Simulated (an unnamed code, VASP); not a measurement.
**One calculation of TaF3, two programs**

The input INCAR:

```
SYSTEM = TaF3
PREC = Accurate ; ENCUT = 600
EDIFF = 1E-6 ; ISMEAR = -1
SIGMA = 0.1 ; LREAL = .False.
LASPH = .True. ; NELM = 120
ALGO = Normal ; ISIF = 2
LWAVE = .False. ; LCHARG = .False.
GGA = PE ; NBANDS = 24
GGA_COMPAT = .False.
```

File KPOINTS:

```
Automatic mesh
0
Gamma
  3 3 3
  0 0 0
```

File POSCAR:

```
TaF3
1.0
    3.9012000000      0.0000000000      0.0000000000
    0.0000000000      3.9012000000      0.0000000000
    0.0000000000      0.0000000000      3.9012000000
Ta F
1 3
Direct
   -0.0030138950     -0.0005101729      0.0019119900
    0.5112402131      0.0030238713      0.0038592422
   -0.0166847276      0.4923253065     -0.0233815523
    0.0341477824      0.0095106255      0.5013119345
```

Input for the unnamed code:

```yaml
crystal:
  lattice:
    - [3.9012, 0.0, 0.0]
    - [0.0, 3.9012, 0.0]
    - [0.0, 0.0, 3.9012]
  atoms:
    - { symbol: Ta, position: [-0.0030138950281397695, -0.0005101728724536957, 0.0019119900166669136] }
    - { symbol: F, position: [0.5112402131125686, 0.003023871306552466, 0.0038592422329188055] }
    - { symbol: F, position: [-0.016684727629650207, 0.4923253065320502, -0.0233815523103871] }
    - { symbol: F, position: [0.034147782384216854, 0.009510625533311869, 0.5013119344728546] }
kpoints:
  mp_grid:
    grid: [3, 3, 3]
hamiltonian:
  xc: pbe
scf:
  occupations:
    method: fermi_dirac
output:
  forces: true
```

Alike in both runs: task single point; functional PBE; k mesh 3 × 3 × 3; no spin polarisation.

|  | VASP | unnamed code |
| --- | --- | --- |
| version | VASP 6.6.1 | unnamed code |
| potentials or method | VASP PAW PBE potentials, release 64 (Ta_pv, F) | plane waves, PAW |
| plane-wave cutoff (eV) | 600 | 420 |
| occupations | fermi-dirac, width 0.1 eV | fermi-dirac |
| valence electrons in the cell | 32 | 34 |

```tsv
	VASP	unnamed code	unnamed code less VASP
rms of the force components (eV/Å)	0.944	0.903	-0.0407
```

Atom by atom the forces differ by 0.041 eV/Å (rms over components). VASP's potentials hold 32 valence electrons a cell and the unnamed code's 34, so a difference there can come from the potentials and not from the codes.

The k mesh is coarse, so the values compare programs but aren't converged. Spin-orbit coupling is off throughout.
